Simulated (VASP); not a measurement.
# Al31ZnHO48 (a cell with a defect) in VASP: single point with PBE

Aim: the single point of Al31ZnHO48 (a cell with a defect) with PBE.

Program: VASP 6.6.1. These are calculated values, not measurements. Logs are shortened: lines on timing, memory, paths and dates and some standing lists are left out, and cuts for length are marked.

### 1 The cell of the first run

The cell holds a defect, 81 atoms: a = 10.361 Å, b = 10.361 Å, c = 10.361 Å, α = 55.29°, β = 55.29°, γ = 55.29°.

### 2 Single point, PBE, collinear spin

INCAR reads:

```
SYSTEM = Al31ZnHO48
PREC = Accurate ; ENCUT = 520
EDIFF = 1E-6 ; ISMEAR = 0
SIGMA = 0.01 ; LREAL = Auto
LASPH = .TRUE. ; NELM = 200
ALGO = Normal ; ISIF = 2
LWAVE = .FALSE. ; LCHARG = .FALSE.
ISPIN = 2 ; MAGMOM = 0 0 0 0 0 0 0 0 0.01 0 0 0 0 0.01 0.01 0 0 0 0 0.01 0 0 0 0 0.01 0 0 0 0 0.01 0 0.01 0.01 0.01 0.01 0.01 0.01 0.01 0.01 0.01 0.01 0.01 0.01 0.01 0.01 0.01 0.01 0.01 0.01 0.01 0.01 0.01 0.01 0.01 0.01 0.01 0.01 0.01 0.01 0.01 0.01 0.01 0.01 0.01 0.01 0.01 0.01 0.01 0.01 0.01 0.01 0.01 0.01 0.01 0.01 0.01 0 0.01 0.01 0.01 0
LORBIT = 11 ; NUPDOWN = 1.0
GGA = PE ; NBANDS = 247
NELECT = 395.0 ; GGA_COMPAT = .FALSE.
```

KPOINTS reads:

```
regular mesh
0
G
  1 1 1
  0 0 0
```

POSCAR reads:

```
Al31ZnHO48
1.0
    4.8078835200      2.7758328500      8.7484141900
   -4.8078835200      2.7758328500      8.7484141900
    0.0000000000     -5.5516656900      8.7484141900
Al Zn O H
31 1 48 1
Direct
    0.3262439120      0.3297660552      0.3276240044
    0.0750867769      0.0763918890      0.0729846984
    0.1742094135      0.1768877131      0.1799657719
    0.3324948054      0.3166484153      0.8400588648
    0.4266151642      0.4311455352      0.9302179697
    0.0744431984      0.0757723234      0.5739188798
    0.1764453720      0.1743198648      0.6746773299
    0.3227533826      0.8271547452      0.3238250418
    0.4261070151      0.9307166824      0.4246809039
    0.0727481294      0.5759372826      0.0763563855
    0.1742201393      0.6801514039      0.1753240372
    0.3228930695      0.8269082725      0.8248325420
    0.4272316978      0.9277503833      0.9258772370
    0.0622610859      0.5894056146      0.5618522967
    0.1696017886      0.6796817538      0.6828261996
    0.8255982072      0.3262556075      0.3239379604
    0.9269036327      0.4276809057      0.4272487992
    0.5751130572      0.0762694641      0.0755378483
    0.6761590147      0.1801507572      0.1749515267
    0.8231854813      0.3267091974      0.8242159171
    0.9250048664      0.4297021902      0.9277984853
    0.5714650656      0.0793851410      0.5729130070
    0.6804436272      0.1754634741      0.6752929281
    0.8207807455      0.8280351785      0.3234508142
    0.9226341175      0.9333176143      0.4248300420
    0.5725541803      0.5768895257      0.0738796655
    0.6748045181      0.6810738379      0.1750421112
    0.8229529851      0.8261386139      0.8242928295
    0.9255298270      0.9287695932      0.9263376131
    0.5725462632      0.5749689479      0.5741326383
    0.6719818782      0.6798886384      0.6770900146
    0.4417927684      0.4349369268      0.4215596774
    0.2214783555      0.0275508862      0.3769607442
    0.4717605133      0.1283343989      0.2779622337
    0.0279245123      0.3766812452      0.2230978957
    0.3742834316      0.2226943876      0.0345950441
    0.1257743568      0.2789510612      0.4719017906
    0.2757309683      0.4755277383      0.1265834128
    0.2208778681      0.0311219590      0.8748031563
    0.4725738622      0.1258254652      0.7813628222
    0.0350960738      0.3794222153      0.7176966656
    0.3734836672      0.2136087293      0.5318066038
    0.1259258512      0.2811106659      0.9729727581
    0.2734235253      0.4541351479      0.6477509552
    0.2093466276      0.5347931920      0.3747325669
    0.4748943695      0.6453955824      0.2608874164
    0.0267105902      0.8789585291      0.2219168297
    0.3739436671      0.7257350932      0.0266534755
    0.1245922990      0.7762160441      0.4735421644
    0.2776977169      0.9759782003      0.1242754523
    0.2223808729      0.5298369849      0.8777182708
    0.4714026145      0.6278040517      0.7786137463
    0.0267624900      0.8780299795      0.7231092782
    0.3721588801      0.7163618777      0.5309445314
    0.1237288048      0.7815346814      0.9721801744
    0.2763656000      0.9694604623      0.6266074842
    0.7212844033      0.0323239585      0.3735666339
    0.9737069829      0.1271260822      0.2778367651
    0.5299559129      0.3790910683      0.2091669061
    0.8770022685      0.2255499494      0.0256563475
    0.6419882124      0.2641190709      0.4765325265
    0.7779210953      0.4737828506      0.1257400115
    0.7222365994      0.0303385113      0.8760709756
    0.9720782121      0.1279030245      0.7788869886
    0.5290189516      0.3748754119      0.7248867600
    0.8779760246      0.2235234999      0.5297465362
    0.6265416789      0.2798322622      0.9696807715
    0.7786180700      0.4747297415      0.6251679855
    0.7203335174      0.5295213102      0.3758517896
    0.9668944680      0.6295104477      0.2776555949
    0.5286217153      0.8794967214      0.2231049815
    0.8750457226      0.7238340564      0.0279355097
    0.6220185096      0.7803695874      0.4726369513
    0.7786203643      0.9754404881      0.1241553003
    0.7238274717      0.5310619064      0.8725923950
    0.9719201763      0.6276846629      0.7770212927
    0.5269064325      0.8782395146      0.7215394346
    0.8669684384      0.7299150157      0.5265163577
    0.6275785703      0.7821161255      0.9665641208
    0.7812765612      0.9689854568      0.6269248034
    0.2163994930      0.3780904414      0.6882161933
```

Potentials or basis: VASP PAW PBE potentials, release 64 (Al, Zn, O, H).

Launch:

```sh
> cat potpaw_PBE.64/Al/POTCAR potpaw_PBE.64/Zn/POTCAR potpaw_PBE.64/O/POTCAR potpaw_PBE.64/H/POTCAR > POTCAR
> mpirun -np 1 vasp_gam > vasp.out
```

OUTCAR:

```text
SYSTEM = Al31ZnHO48
   PREC = Accurate
   ENCUT = 520
   EDIFF = 1E-6
   ISMEAR = 0
   LREAL = Auto
   LASPH = .TRUE.
   NELM = 200
   ISIF = 2
   ISPIN = 2
   LORBIT = 11
   NUPDOWN = 1.0
   GGA = PE
   NELECT = 395.0

 ion  position               nearest neighbor table
   1  0.326  0.330  0.328-  37 1.91  34 1.91  38 1.91  42 1.94  59 1.95  45 1.95  32 2.75   7 2.80
                            19 2.81  11 2.82   5 3.25   9 3.28  17 3.28
   2  0.075  0.076  0.073-  39 1.86  47 1.87  60 1.87  50 1.98  58 2.00  43 2.00   3 2.68  25 2.82
                            13 2.82  21 2.83  11 3.24  19 3.26   7 3.27
   3  0.174  0.177  0.180-  33 1.87  35 1.87  36 1.88  58 1.96  50 1.98  43 2.00   2 2.68   4 2.74
                            16 2.79   8 2.80   6 3.22  10 3.26  18 3.28
   4  0.332  0.317  0.840-  36 1.86  40 1.87  44 1.88  43 1.89  65 1.94  51 1.98  81 2.11   5 2.62
                             3 2.74  23 2.81  15 2.93  13 3.23  21 3.35
   5  0.427  0.431  0.930-  38 1.85  52 1.85  67 1.86  51 2.01  65 2.03  36 2.03   4 2.62  10 2.83
                            18 2.84  30 2.84  12 3.22  20 3.23   1 3.25
   6  0.074  0.076  0.574-  66 1.85  33 1.87  53 1.87  56 1.97  37 1.98  64 2.00   7 2.64   9 2.81
                            17 2.82  29 2.82   3 3.22  23 3.22  15 3.24
   7  0.176  0.174  0.675-  42 1.83  39 1.88  41 1.91  64 1.96  37 1.97  56 1.98   6 2.64  12 2.79
                             1 2.80  20 2.84  22 3.24   2 3.27  14 3.36
   8  0.323  0.827  0.324-  46 1.82  50 1.88  49 1.89  33 1.97  54 1.99  71 2.02   9 2.69   3 2.80
                            27 2.82  15 2.87  32 3.18  13 3.25  25 3.27
   9  0.426  0.931  0.425-  73 1.86  34 1.86  56 1.87  71 1.97  33 1.99  54 2.09   8 2.69  18 2.80
                             6 2.81  30 2.84  24 3.22  12 3.27   1 3.28
  10  0.073  0.576  0.076-  35 1.87  51 1.87  72 1.88  70 1.97  38 1.98  55 2.00  11 2.67  17 2.81
                            29 2.83   5 2.83  15 3.22  27 3.25   3 3.26
  11  0.174  0.680  0.175-  45 1.83  47 1.88  48 1.88  55 1.98  38 1.98  70 2.02  10 2.67  12 2.81
                             1 2.82  24 2.83  14 3.15   2 3.24  26 3.26
  12  0.323  0.827  0.825-  56 1.87  55 1.87  52 1.88  48 1.97  39 1.98  77 1.99  13 2.68   7 2.79
                            31 2.80  11 2.81   5 3.22  29 3.25   9 3.27
  13  0.427  0.928  0.926-  79 1.86  40 1.86  50 1.88  48 1.99  77 1.99  39 2.01  12 2.68  26 2.81
                             2 2.82  22 2.83   4 3.23  28 3.23   8 3.25
  14  0.062  0.589  0.562-  78 1.80  45 1.82  41 1.90  49 1.93  81 2.05  76 2.05  44 2.20  25 2.74
                            15 2.79  21 2.92  32 3.02  11 3.15  31 3.18   7 3.36
  15  0.170  0.680  0.683-  53 1.84  54 1.87  51 1.87  76 1.95  49 2.02  44 2.10  28 2.77  14 2.79
                             8 2.87   4 2.93  10 3.22   6 3.24  30 3.28
  16  0.826  0.326  0.324-  61 1.83  62 1.88  58 1.88  35 1.97  69 1.98  66 2.01  17 2.68   3 2.79
                            23 2.81  27 2.84  32 3.12  25 3.22  21 3.24
  17  0.927  0.428  0.427-  37 1.87  68 1.87  70 1.87  66 1.98  35 1.99  69 2.02  16 2.68  10 2.81
                             6 2.82  30 2.83  20 3.24  24 3.26   1 3.28
  18  0.575  0.076  0.076-  71 1.86  36 1.87  63 1.88  74 1.97  34 1.98  67 1.98  19 2.66   9 2.80
                            29 2.81   5 2.84  27 3.24  23 3.27   3 3.28
  19  0.676  0.180  0.175-  59 1.83  57 1.87  60 1.89  74 1.99  34 2.00  67 2.00  18 2.66  20 2.81
                             1 2.81  24 2.82  26 3.24  22 3.25   2 3.26
  20  0.823  0.327  0.824-  67 1.86  68 1.87  64 1.87  75 1.98  60 1.98  41 2.06  21 2.70  19 2.81
                            31 2.83   7 2.84   5 3.23  17 3.24  29 3.25
  21  0.925  0.430  0.928-  62 1.86  76 1.87  43 1.89  60 1.98  75 1.99  41 2.02  20 2.70  26 2.82
                             2 2.83  14 2.92  28 3.24  16 3.24   4 3.35
  22  0.571  0.079  0.573-  42 1.84  57 1.88  77 1.89  61 1.94  40 2.01  80 2.04  23 2.69  25 2.81
                            13 2.83  32 2.83   7 3.24  19 3.25  31 3.27
  23  0.680  0.175  0.675-  63 1.87  66 1.87  65 1.90  61 1.90  80 2.00  40 2.01  22 2.69  28 2.79
                             4 2.81  16 2.81   6 3.22  30 3.26  18 3.27
  24  0.821  0.828  0.323-  74 1.86  70 1.87  73 1.88  78 1.96  57 1.99  47 2.01  25 2.70  19 2.82
                            11 2.83  31 2.83   9 3.22  29 3.24  17 3.26
  25  0.923  0.933  0.425-  80 1.85  58 1.86  49 1.92  57 1.97  47 1.99  78 2.01  24 2.70  14 2.74
                            22 2.81   2 2.82  16 3.22  28 3.26   8 3.27
  26  0.573  0.577  0.074-  59 1.85  48 1.88  75 1.89  46 1.95  62 2.00  79 2.01  27 2.69  32 2.77
                            13 2.81  21 2.82  19 3.24  31 3.25  11 3.26
  27  0.675  0.681  0.175-  72 1.87  71 1.88  69 1.89  46 1.90  62 2.01  79 2.01  26 2.69  28 2.81
                             8 2.82  16 2.84  18 3.24  10 3.25  30 3.25
[... 380 lines left out ...]
 NGX is ok and might be reduce to    80

 number of electron     394.9999995 magnetization       1.0000510

 Free energy of the ion-electron system (eV)
  ---------------------------------------------------
  ext. energy  EPLUGINS =         0.00000000
  ---------------------------------------------------
  free energy    TOTEN  =      -582.26856324 eV

  energy without entropy =     -582.26856324  energy(sigma->0) =     -582.26856324

 E-fermi :   6.3830     XC(G=0): -11.6082

 val. band max:       11.4268622130   @ k =   0.0000   0.0000   0.0000
 cond. band min:      11.4810792510   @ k =   0.0000   0.0000   0.0000
 fundamental gap:      0.0542170380
 Fermi energy:        11.4786536000

 spin component 1

 k-point     1 :       0.0000    0.0000    0.0000
  band No.  band energies     occupation
      1     -13.9553      1.00000
      2     -13.2066      1.00000
      3     -12.4375      1.00000
      4     -12.3589      1.00000
      5     -12.3052      1.00000
      6     -12.2737      1.00000
[... 201 lines left out ...]
    208      14.8785      0.00000
    209      14.9571      0.00000
 Fermi energy:         6.3829624643

 spin component 2

 k-point     1 :       0.0000    0.0000    0.0000
  band No.  band energies     occupation
      1     -13.9258      1.00000
      2     -13.1907      1.00000
      3     -12.4236      1.00000
      4     -12.3450      1.00000
      5     -12.2920      1.00000
      6     -12.2595      1.00000
[... 201 lines left out ...]
    208      14.9210      0.00000
    209      15.0015      0.00000
 [bands above 209 left out]

------------------------ aborting loop because EDIFF is reached ----------------------------------------

  FORCE on cell =-STRESS in cart. coord.  units (eV):
  Direction    XX          YY          ZZ          XY          YZ          ZX
  --------------------------------------------------------------------------------------
  -------------------------------------------------------------------------------------
  Total       36.8631315     34.1622267     30.7422822     -1.4429373     -1.7696228      2.2088827
  in kB       84.3092010     78.1319959     70.3102842     -3.3001236     -4.0472818      5.0519076
  external PRESSURE =      77.5838270 kB  Pullay stress =       0.0000000 kB

 VOLUME and BASIS-vectors are now :
 -----------------------------------------------------------------------------
  energy-cutoff  :      520.00
  volume of cell :      700.53
      direct lattice vectors                 reciprocal lattice vectors
     4.807883520  2.775832850  8.748414190     0.103995864  0.060042040  0.038102144
    -4.807883520  2.775832850  8.748414190    -0.103995864  0.060042040  0.038102144
     0.000000000 -5.551665690  8.748414190     0.000000000 -0.120084080  0.038102144

 POSITION                                       TOTAL-FORCE (eV/Angst)
 -----------------------------------------------------------------------------------
     -0.01693      0.00212      8.60524         0.001813      0.004547     -0.010705
     -0.00627      0.01529      1.96370        -0.000038     -0.003403     -0.008543
     -0.01288     -0.02452      4.64596         0.003285     -0.000063      0.011721
      0.07619     -2.86181     13.02816         0.005682      0.004486     -0.002801
     -0.02178     -2.78326     15.64198         0.001835      0.000148      0.006299
     -0.00639     -2.76923      6.33503         0.002643     -0.001592     -0.011472
[... 73 lines left out ...]
     -0.90248      1.37796     20.79661         0.000128     -0.001848      0.000957
     -0.77739     -2.17054     11.22164         0.012260     -0.048944     -0.071444
 -----------------------------------------------------------------------------------
    total drift:                               -0.002568     -0.008970      0.036149

  FREE ENERGIE OF THE ION-ELECTRON SYSTEM (eV)
  ---------------------------------------------------
  free  energy   TOTEN  =      -582.2685632357 eV

  energy  without entropy=     -582.2685632357  energy(sigma->0) =     -582.26856324

 total charge

# of ion       s       p       d       tot
------------------------------------------
    1        0.307   0.382   0.000   0.690
    2        0.313   0.389   0.000   0.702
    3        0.315   0.393   0.000   0.708
    4        0.320   0.411   0.000   0.732
    5        0.317   0.389   0.000   0.706
    6        0.315   0.396   0.000   0.711
[... 73 lines left out ...]
   80        1.552   3.631   0.000   5.183
   81        0.572   0.126   0.000   0.698
--------------------------------------------------
tot         85.302 186.837   9.953 282.092

 magnetization (x)

# of ion       s       p       d       tot
------------------------------------------
    1        0.006   0.000   0.000   0.007
    2        0.007   0.000   0.000   0.007
    3        0.008   0.000   0.000   0.008
    4        0.007   0.000   0.000   0.007
    5        0.008   0.000   0.000   0.008
    6        0.007   0.000   0.000   0.007
[... 73 lines left out ...]
   80        0.006  -0.001   0.000   0.005
   81        0.003   0.001   0.000   0.004
--------------------------------------------------
tot          0.567  -0.031  -0.000   0.535
```

Run time: 36 min. Hardware: 1 thread of AMD EPYC 7R13, shared host; peak memory 1.4 GiB.

Results:

- Free energy: -582.2686 eV
- Largest force: 0.087 eV/Å
- Net moment: 1.00 μB per cell
- Site moments: Al +0.01; Zn +0.03; O +0.01, +0.00 (each value once); H +0.00 μB
- Valence electrons inside the program's atomic spheres: Al 0.69, 0.70, 0.71, 0.73, 0.72 (each value once); Zn 10.90; O 5.18, 5.17, 5.20, 5.15, 5.22, 5.19, 5.16, 5.21 (each value once); H 0.70

Forces on the atoms (eV/Å):
```
Al   0.002  0.005 -0.011
Al   0.000 -0.003 -0.009
Al   0.003  0.000  0.012
Al   0.006  0.004 -0.003
Al   0.002  0.000  0.006
Al   0.003 -0.002 -0.011
Al   0.001 -0.003  0.005
Al  -0.004 -0.003 -0.006
Al   0.000 -0.006  0.005
Al   0.001 -0.001 -0.007
Al   0.000  0.008  0.006
Al   0.002  0.000 -0.010
Al   0.001 -0.004  0.006
Al  -0.009  0.004 -0.003
Al   0.013  0.003  0.001
Al  -0.002  0.001 -0.009
Al   0.001  0.002  0.008
Al  -0.005  0.002 -0.006
Al   0.003 -0.005  0.007
Al  -0.002 -0.002 -0.010
Al   0.000  0.001  0.007
Al   0.002  0.004 -0.004
Al  -0.001 -0.002  0.013
Al   0.001 -0.004 -0.006
Al  -0.001  0.001  0.006
Al  -0.001 -0.005 -0.006
Al   0.001  0.000  0.009
Al  -0.001  0.001 -0.008
Al   0.003  0.001  0.010
Al  -0.001 -0.001 -0.005
Al   0.001  0.005  0.007
Zn  -0.014 -0.022 -0.018
O   -0.005 -0.002  0.002
O   -0.004 -0.003  0.004
O    0.000  0.003 -0.001
O    0.005 -0.006  0.003
O   -0.002  0.004  0.002
O    0.001 -0.001  0.001
O   -0.004 -0.003 -0.001
O    0.000  0.001  0.002
O   -0.004  0.001  0.000
O    0.009 -0.008 -0.012
O   -0.003  0.001 -0.001
O   -0.041  0.007  0.072
O   -0.009 -0.005 -0.012
O   -0.034  0.057  0.026
O    0.001  0.003  0.001
O    0.003 -0.001  0.001
O    0.003  0.002  0.002
O    0.002  0.001 -0.001
O   -0.004 -0.005  0.002
O   -0.003 -0.003  0.000
O   -0.001  0.000  0.001
O   -0.005  0.003  0.001
O   -0.002  0.001  0.000
O    0.005 -0.002 -0.001
O   -0.002  0.002 -0.002
O   -0.001  0.002  0.002
O    0.005  0.025 -0.022
O    0.003 -0.001  0.002
O    0.060 -0.009  0.022
O    0.002  0.002  0.001
O   -0.003 -0.002  0.001
O   -0.004 -0.004  0.004
O    0.004  0.003  0.004
O    0.003 -0.004 -0.002
O    0.000  0.004 -0.002
O    0.003  0.003  0.001
O   -0.002  0.001  0.001
O   -0.001  0.000  0.000
O    0.004  0.006 -0.003
O    0.001  0.000  0.001
O   -0.001  0.001 -0.002
O    0.003  0.000  0.001
O   -0.003  0.000  0.002
O    0.002 -0.005 -0.003
O   -0.001  0.003  0.003
O   -0.003 -0.004 -0.003
O    0.001  0.000 -0.001
O    0.000 -0.002  0.001
H    0.012 -0.049 -0.071
```

Caveat: the k points lie up to 0.79 Å⁻¹ apart; the cell carries a net charge on a neutralising background, which shifts energy and pressure; the cell is charged against a uniform background, so pressure and absolute levels hang on convention; the total moment is fixed, so each spin has its own Fermi level and the state may be an excited one.
